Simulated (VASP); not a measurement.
Set up this calculation in VASP 6.6.1, as the native input.

| Quantity | Value |
| --- | --- |
| Task | single point |
| Functional | PBE |
| Potentials or basis | VASP PAW PBE potentials, release 64 (Ti_sv, Si, Mo_sv) |
| Cutoff | 500 eV |
| k mesh | 4 × 4 × 4 |
| Occupations | gaussian, width 0.1 eV |
| Spin | no spin polarisation |
| Dipole correction | no |
| Further INCAR settings | ALGO = Normal; EDIFF = 1e-06; NBANDS = 48 |

The structure of Ti5SiMo lies in POSCAR:

```
Ti5SiMo
1.0
    4.2100628863      0.0000000000      0.0000000000
    0.0000000000      4.2100628863      0.0000000000
    0.0000000000      0.0000000000      6.6731045975
Ti Si Mo
5 1 1
Direct
    0.0000000000      0.5000000000      0.2669142141
    0.0000000000      0.5000000000      0.7330857859
    0.5000000000      0.0000000000      0.2669142141
    0.5000000000      0.0000000000      0.7330857859
    0.0000000000      0.0000000000      0.0000000000
    0.5000000000      0.5000000000      0.0000000000
    0.0000000000      0.0000000000      0.5000000000
```

The cell was generated, and may not be a known phase.

One way to write it, as run:

INCAR

```
  ALGO = Normal
  EDIFF = 1E-6
  ENCUT = 500
  GGA = PE
  GGA_COMPAT = F
  ISIF = 2
  ISMEAR = 0
  LASPH = T
  LCHARG = T
  LELF = T
  LREAL = F
  LVHAR = T
  LWAVE = F
  NBANDS = 48
  NELM = 120
  PREC = Accurate
  SIGMA = 0.1
```

KPOINTS

```
k-points
0
Gamma
  4 4 4
```

Potentials or basis: VASP PAW PBE potentials, release 64 (Ti_sv, Si, Mo_sv).

Launch:

```bash
$ cat potpaw_PBE.64/Ti_sv/POTCAR potpaw_PBE.64/Si/POTCAR potpaw_PBE.64/Mo_sv/POTCAR > POTCAR
$ mpirun -np 1 vasp_std > vasp.out
```

Results of the run:

The pressure is 0.1 GPa and the largest force is 0.036 eV/Å. The band gap on the k mesh is zero (bands 39 and 40 overlap by 1.43 eV).

Caveat: the k points lie up to 0.37 Å⁻¹ apart, too coarse for converged energies and pressures of a metal.

Run time: 100 s on 1 thread of Intel(R) Xeon(R) Processor (Emerald Rapids), on a shared host, peak memory 0.26 GiB.
